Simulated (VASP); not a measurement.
# MgO in VASP: a series of runs, part 2 of 2

VASP 6.6.1.

## Step 4: Single point, LDA

File INCAR:

```
SYSTEM = MgO
  PREC = Accurate
  ENCUT = 520
  EDIFF = 1E-6
  ISMEAR = 0
  SIGMA = 0.02
  LREAL = .False.
  LASPH = .True.
  NELM = 120
  ALGO = Normal
  ISIF = 2
  LWAVE = .False.
  LCHARG = .False.
  LDIPOL = .True.
  IDIPOL = 3
  DIPOL = 0.5 0.5 0.500
  GGA = CA
  NBANDS = 11
  GGA_COMPAT = .False.
  NELMDL = -8
```

File KPOINTS:

```
Automatic mesh
0
Gamma
  9 9 1
  0 0 0
```

File POSCAR:

```
MgO
1.0
    3.3750000000      0.0000000000      0.0000000000
   -1.6875000000      2.9228357378      0.0000000000
    0.0000000000      0.0000000000     28.0000000000
Mg O
1 1
Direct
    0.3333333333      0.6666666667      0.5127500000
    0.6666666667      0.3333333333      0.4872500000
```

Potentials or basis: VASP PAW LDA potentials, release 64 (Mg, O).

On the command line:

```bash
> cat potpaw_LDA.64/Mg/POTCAR potpaw_LDA.64/O/POTCAR > POTCAR
> mpirun -np 1 vasp_std > vasp.out
```

OUTCAR:

```text
SYSTEM = MgO
   PREC = Accurate
   ENCUT = 520
   EDIFF = 1E-6
   ISMEAR = 0
   LREAL = .False.
   LASPH = .True.
   NELM = 120
   ISIF = 2
   GGA = CA
   NELMDL = -8

 ion  position               nearest neighbor table
   1  0.333  0.667  0.513-   2 2.08   2 2.08   2 2.08
   2  0.667  0.333  0.487-   1 2.08   1 2.08   1 2.08

  LATTYP: Found a hexagonal cell.
 ALAT       =     3.3750000000
 C/A-ratio  =     8.2962962963

  Lattice vectors:

 A1 = (   3.3750000000,   0.0000000000,   0.0000000000)
 A2 = (  -1.6875000000,   2.9228357378,   0.0000000000)
 A3 = (   0.0000000000,   0.0000000000,  28.0000000000)

Analysis of symmetry for initial positions (statically):
=====================================================================
 Subroutine PRICEL returns:
 Original cell was already a primitive cell.

 Routine SETGRP: Setting up the symmetry group for a
 hexagonal supercell.

 Subroutine GETGRP returns: Found  6 space group operations
 (whereof  6 operations were pure point group operations)
 out of a pool of 24 trial point group operations.

The static configuration has the point symmetry C_3v.

Analysis of symmetry for dynamics (positions and initial velocities):
=====================================================================
 Subroutine PRICEL returns:
 Original cell was already a primitive cell.

 Routine SETGRP: Setting up the symmetry group for a
 hexagonal supercell.

 Subroutine GETGRP returns: Found  6 space group operations
 (whereof  6 operations were pure point group operations)
 out of a pool of 24 trial point group operations.

The dynamic configuration has the point symmetry C_3v.

 Subroutine INISYM returns: Found  6 space group operations
 (whereof  6 operations are pure point group operations),
 and found     1 'primitive' translations

----------------------------------------------------------------------------------------

                                     Primitive cell

  volume of cell :     276.2080

  direct lattice vectors                    reciprocal lattice vectors
     3.375000000  0.000000000  0.000000000     0.296296296  0.171066746  0.000000000
    -1.687500000  2.922835738  0.000000000     0.000000000  0.342133493  0.000000000
     0.000000000  0.000000000 28.000000000     0.000000000  0.000000000  0.035714286

  length of vectors
     3.375000000  3.375000000 28.000000000     0.342133493  0.342133493  0.035714286

  position of ions in fractional coordinates (direct lattice)
     0.333333333  0.666666667  0.512750000
     0.666666667  0.333333333  0.487250000

  ion indices of the primitive-cell ions
   primitive index   ion index
                 1           1
                 2           2

----------------------------------------------------------------------------------------

 KPOINTS: Automatic mesh

Automatic generation of k-mesh.
 Grid dimensions read from file:
 generate k-points for:    9    9    1

 Generating k-lattice:

  Cartesian coordinates                     Fractional coordinates (reciprocal lattice)
     0.032921811  0.019007416  0.000000000     0.111111111  0.000000000  0.000000000
     0.000000000  0.038014833  0.000000000     0.000000000  0.111111111  0.000000000
[... 29 lines left out ...]
   total plane-waves  NPLWV = 164640
   dimension x,y,z NGX =    28 NGY =   28 NGZ =  210
   dimension x,y,z NGXF=    56 NGYF=   56 NGZF=  420
   ions per type =               1   1
   NGX,Y,Z   is equivalent  to a cutoff of  13.79, 13.79, 12.47 a.u.
   NGXF,Y,Z  is equivalent  to a cutoff of  27.58, 27.58, 24.94 a.u.
 SYSTEM =  MgO
   PREC   = accura    normal or accurate (medium, high low for compatibility)
   ISTART =      0    job   : 0-new  1-cont  2-samecut
   ICHARG =      2    charge: 1-file 2-atom 10-const
   ISPIN  =      1    spin polarized calculation?
   LNONCOLLINEAR =      F non collinear calculations
   LSORBIT =      F    spin-orbit coupling
   LASPH  =      T    aspherical Exc in radial PAW
   ENCUT  =  520.0 eV  38.22 Ry    6.18 a.u.   6.28  6.28 52.06*2*pi/ulx,y,z
   NELM   =    120;   NELMIN=  2; NELMDL= -8     # of ELM steps
   EDIFF  = 0.1E-05   stopping-criterion for ELM
   LREAL  =      F    real-space projection
   EDIFFG = 0.1E-04   stopping-criterion for IOM
   NSW    =      0    number of steps for IOM
   IBRION =     -1    ionic relax: 0-MD 1-quasi-New 2-CG
   NFREE  =      0    steps in history (QN), initial steepest desc. (CG)
   ISIF   =      2    stress and relaxation
   ISYM   =      2    0-nonsym 1-usesym 2-fastsym
   POTIM  = 0.5000    time-step for ionic-motion
   TEBEG  =    0.0;   TEEND  =   0.0 temperature during run
   PSTRESS=    0.0 pullay stress
   NELECT =       8.0000    total number of electrons
   NUPDOWN=      -1.0000    fix difference up-down
   EMIN   =  10.00;   EMAX   =-10.00  energy-range for DOS
   EFERMI =   0.00;   METHOD = LEGACY
   ISMEAR =     0;   SIGMA  =   0.02  broadening in eV -4-tet -1-fermi 0-gaus
   EFERMI_NEDOS =   21; number of points for ismear=-14 and -15
   IALGO  =     38    algorithm
   IMIX   =      4    mixing-type and parameters
     AMIX     =   0.40;   BMIX     =  1.00
     AMIX_MAG =   1.60;   BMIX_MAG =  1.00
  volume/ion in A,a.u.               =     138.10       931.97
  Fermi-wavevector in a.u.,A,eV,Ry     =   0.502758  0.950076  3.439092  0.252766
  Thomas-Fermi vector in A             =   1.511937
   LORBIT       =      0    0 simple, 1 ext, 2 COOP (PROOUT), +10 PAW based schemes
   GGA     = CA    functional components
   LHFCALC =     F    Hartree Fock is set to
   AEXX    =    0.0000 exact exchange contribution
   IVDW    =     0    specifies the selected vdW correction
   LEPSILON=     F    determine dielectric tensor
   LRPA    =     F    only Hartree local field effects (RPA)
 non-spin polarized calculation
 Gauss-broadening in eV      SIGMA  =   0.02
  energy-cutoff  :      520.00
  volume of cell :      276.21
 maximum number of plane-waves:      7473
 NGX is ok and might be reduce to    28
   NGX = 13   NGY = 13   NGZ =105

 number of electron       8.0000003 magnetization

 dipolmoment           0.000000      0.000000     -0.277605 electrons x Angstroem

 Free energy of the ion-electron system (eV)
  ---------------------------------------------------
  ext. energy  EPLUGINS =         0.00000000
  ---------------------------------------------------
  free energy    TOTEN  =       -10.53855189 eV

  energy without entropy =      -10.53855189  energy(sigma->0) =      -10.53855189

 E-fermi :  -5.3380     XC(G=0):  -1.4877

 val. band max:       -5.4326352638   @ k =   0.0000   0.0000   0.0000
 cond. band min:      -4.2222100127   @ k =   0.0000   0.0000   0.0000
 fundamental gap:      1.2104252511
 Fermi energy:        -5.3380268402

 k-point     1 :       0.0000    0.0000    0.0000
  band No.  band energies     occupation
      1     -20.3042      2.00000
      2      -7.1696      2.00000
      3      -5.4326      2.00000
      4      -5.4326      2.00000
      5      -4.2222      0.00000
      6      -1.9424      0.00000
      7      -1.3887      0.00000
      8      -0.4568      0.00000
      9       0.6861      0.00000
     10       1.7960      0.00000
     11       2.8725      0.00000
[... 141 lines left out ...]
 k-point    12 :       0.3333    0.3333    0.0000
  band No.  band energies     occupation
      1     -19.9294      2.00000
      2      -6.8430      2.00000
      3      -6.8057      2.00000
      4      -5.7027      2.00000
      5      -0.3865      0.00000
      6       0.0197      0.00000
      7       1.2242      0.00000
      8       3.6751      0.00000
      9       3.8308      0.00000
     10       3.9685      0.00000
     11       4.3416      0.00000

------------------------ aborting loop because EDIFF is reached ----------------------------------------

 vacuum level on the upper side and lower side of the slab       (xc-potential included)        -2.542         2.487

  FORCE on cell =-STRESS in cart. coord.  units (eV):
  Direction    XX          YY          ZZ          XY          YZ          ZX
  --------------------------------------------------------------------------------------
  -------------------------------------------------------------------------------------
  Total       -3.3264194     -3.3264194     -2.6761553      0.0000000      0.0000000      0.0000000
  in kB      -19.2952925    -19.2952925    -15.5233580      0.0000000      0.0000000      0.0000000
  external PRESSURE =     -18.0379810 kB  Pullay stress =       0.0000000 kB

 VOLUME and BASIS-vectors are now :
 -----------------------------------------------------------------------------
  energy-cutoff  :      520.00
  volume of cell :      276.21
      direct lattice vectors                 reciprocal lattice vectors
     3.375000000  0.000000000  0.000000000     0.296296296  0.171066746  0.000000000
    -1.687500000  2.922835738  0.000000000     0.000000000  0.342133493  0.000000000
     0.000000000  0.000000000 28.000000000     0.000000000  0.000000000  0.035714286

 POSITION                                       TOTAL-FORCE (eV/Angst)
 -----------------------------------------------------------------------------------
     -0.00000      1.94856     14.35700         0.000000      0.000000     -3.756219
      1.68750      0.97428     13.64300        -0.000000     -0.000000      3.756219
 -----------------------------------------------------------------------------------
    total drift:                                0.000000      0.000000     -0.000368

  FREE ENERGIE OF THE ION-ELECTRON SYSTEM (eV)
  ---------------------------------------------------
  free  energy   TOTEN  =       -10.5385518889 eV

  energy  without entropy=      -10.5385518889  energy(sigma->0) =      -10.53855189

 vacuum level on the upper side and lower side of the slab        -1.983         3.131
```

stdout:

```text
POSCAR found type information on POSCAR MgO
 POSCAR found :  2 types and       2 ions
 scaLAPACK will be used
 LDA part: xc-table for (Slater(with rela. corr.)+CA(PZ))
 , standard interpolation
 POSCAR, INCAR and KPOINTS ok, starting setup
 FFT: planning ... GRIDC
 FFT: planning ... GRID_SOFT
 FFT: planning ... GRID
 WAVECAR not read
 entering main loop
```

Run time: 41 s. Hardware: 1 thread of Intel Xeon 6975P-C (Granite Rapids), shared host; peak memory 0.32 GiB.

Results:

```
Free energy            : -10.5386 eV
Largest force          : 3.756 eV/Å
Band gap on the k mesh : 1.21 eV, direct
```

Forces on the atoms (eV/Å):
```
Mg   0.000  0.000 -3.756
O    0.000  0.000  3.756
```

Levels at points of the mesh, in eV from the valence-band top:
```tsv
k point	band 1	band 2	band 3	band 4	band 5	band 6	band 7	band 8
(0.00, 0.00, 0.00)	-14.87	-1.74	0.00	0.00	1.21	3.49	4.04	4.98
```

## Step 5: Single point, LDA

File INCAR:

```
SYSTEM = MgO
PREC = Accurate
ENCUT = 520
EDIFF = 1E-6
ISMEAR = 0
SIGMA = 0.02
LREAL = .FALSE.
LASPH = .TRUE.
NELM = 120
ALGO = Normal
ISIF = 2
LWAVE = .FALSE.
LCHARG = .FALSE.
LDIPOL = .TRUE.
IDIPOL = 3
DIPOL = 0.5 0.5 0.500
NBANDS = 11
GGA_COMPAT = .FALSE.
NELMDL = -8
```

File KPOINTS:

```
Automatic mesh
0
G
  9 9 1
  0 0 0
```

File POSCAR:

```
MgO
1.0
    3.3750000000      0.0000000000      0.0000000000
   -1.6875000000      2.9228357378      0.0000000000
    0.0000000000      0.0000000000     28.0000000000
Mg O
1 1
Direct
    0.3333333333      0.6666666667      0.5178571429
    0.6666666667      0.3333333333      0.4821428571
```

On the command line:

```bash
> cat potpaw_LDA.64/Mg/POTCAR potpaw_LDA.64/O/POTCAR > POTCAR
> mpirun -np 1 vasp_std > vasp.out
```

It took 40 s on 1 thread of Intel Xeon 6975P-C (Granite Rapids), shared host; peak memory 0.32 GiB.

It converged, with:

```
Free energy            : -9.3019 eV
Largest force          : 4.813 eV/Å
Band gap on the k mesh : 0.24 eV, direct
```

Forces in eV/Å, atoms in the order of the input:
```
Mg   0.000  0.000 -4.813
O    0.000  0.000  4.813
```

Levels at points of the mesh, in eV from the valence-band top:
| k point | band 2 | band 3 | band 4 | band 5 | band 6 | band 7 |
| --- | --- | --- | --- | --- | --- | --- |
| (0.00, 0.00, 0.00) | -2.64 | 0.00 | 0.00 | 0.24 | 2.70 | 3.30 |
